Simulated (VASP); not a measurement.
Input of a VASP 6.6.1 run:

File INCAR:

```
SYSTEM = TiMo59S119
PREC     = Accurate       ! precision mode
ENCUT    = 400            ! plane-wave cutoff, eV
EDIFF    = 1E-6           ! SCF threshold, eV
ISMEAR   = -1             ! smearing method
SIGMA    = 0.01           ! smearing width, eV
LREAL    = Auto         
LASPH    = .TRUE.         ! aspherical terms in the spheres
NELM     = 120            ! most SCF steps
ALGO     = Normal         ! electronic algorithm
ISIF     = 2              ! what is computed and relaxed
LWAVE    = .FALSE.        ! write WAVECAR
LCHARG   = .FALSE.        ! write CHGCAR
GGA      = PE             ! functional
NBANDS   = 871            ! bands
GGA_COMPAT= .FALSE.      
LUSENCCL = .FALSE.
```

File KPOINTS:

```
regular mesh
0
G
  1 1 1
  0 0 0
```

Contents of POSCAR:

```
TiMo59S119
1.0
   15.6116446600      0.0000001400      0.0000000000
   -0.0000001500     16.2240970400      0.0000000000
    0.0000000000      0.0000000000     12.0827026900
Mo S Ti
59 119 1
Direct
   -0.0000864077      0.2217615557      0.2498207626
    0.0999167636      0.0552790078      0.2497617526
   -0.0001320798      0.1111561399      0.7499770732
    0.0998037091      0.2777932710      0.7500836719
    0.0006070522      0.5557403890      0.2502397086
    0.0994208549      0.3886142921      0.2502367291
[... 171 lines left out ...]
    0.9004026448      0.9441471434      0.1195050509
    0.6093330517      0.5502362253      0.2520319400
```

Potentials or basis: VASP PAW PBE potentials, release 64 (Mo_sv, S, Ti_sv).

The run is started by

```sh
$ cat potpaw_PBE.64/Mo_sv/POTCAR potpaw_PBE.64/S/POTCAR potpaw_PBE.64/Ti_sv/POTCAR > POTCAR
$ mpirun -np 1 vasp_gam > vasp.out
```

(1) Predict the largest force.

(2) Predict the pressure.

Answers

(1) 1.004 eV/Å.

(2) 6.0 GPa.

Caveat: the k points lie up to 0.52 Å⁻¹ apart.

Time and hardware: the PBE single point behind this (179 atoms in its input) took 4.1 min (wall time) on one NVIDIA H100 GPU, with one MPI rank of AMD EPYC 7R13 (Zen 3). The host and GPU were shared, so the time is rough.
